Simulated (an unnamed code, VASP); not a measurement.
## SiO2: VASP beside the unnamed code

```
Si O
1.0
     5.01612    0.00000    0.00000
     0.00000    5.01612    0.00000
     0.00000    0.00000    6.96828
Si O
4 8
Cartesian
  4.0062 4.0062 3.4841
  3.5180 1.4982 1.7421
  1.0099 1.0099 0.0000
  1.4982 3.5180 5.2262
  1.3058 1.9977 5.7282
  0.5104 3.8139 3.9861
  3.7103 3.0184 2.2440
  4.5058 1.2022 0.5020
  3.8139 0.5104 2.9822
  3.0184 3.7103 4.7243
  1.2022 4.5058 6.4663
  1.9977 1.3058 1.2401
```

Alike in both runs: functional r2SCAN; k mesh 6 × 6 × 4; occupations fermi-dirac, width 0.02 eV; no spin polarisation.

The unnamed code relaxed the structure, and its values are those at the end. VASP's run is a single point on that final structure, the one shown.

```csv
,VASP,unnamed code
version,VASP 6.6.1,unnamed code
potentials or method,"VASP PAW PBE potentials, release 64 (Si, O)",PAW plane waves
plane-wave cutoff (eV),520,500
valence electrons in the cell,64,64
```

The unnamed code gave:

* gap on the k mesh at the Fermi level (eV): 6.30
* pressure (GPa): -0.3
* rms of the force components (eV/Å): 0.002

Estimate VASP's values.

gap on the k mesh at the Fermi level (eV): 6.30; pressure (GPa): -0.2; rms of the force components (eV/Å): 0.011.

VASP's potentials were made for PBE, not for r2SCAN. With one functional, cell and mesh, what is left measures potentials, basis and numerics. The unnamed code's warnings: stress scf threshold loose.

Time and hardware:

- unnamed code: 146 s of wall time on 4 threads of an Arm Neoverse N1, started by `dft run input.yaml --threads 4 --pin off --max-ram 10240MiB --backend cpu --events-out ev --progress --plain --runs-dir out`.

Each run was timed once on a host shared with other jobs, which can slow it. The unnamed code's time covers its whole relaxation, of 5 steps. The unnamed code was a development build. These times show the scale of the cost.
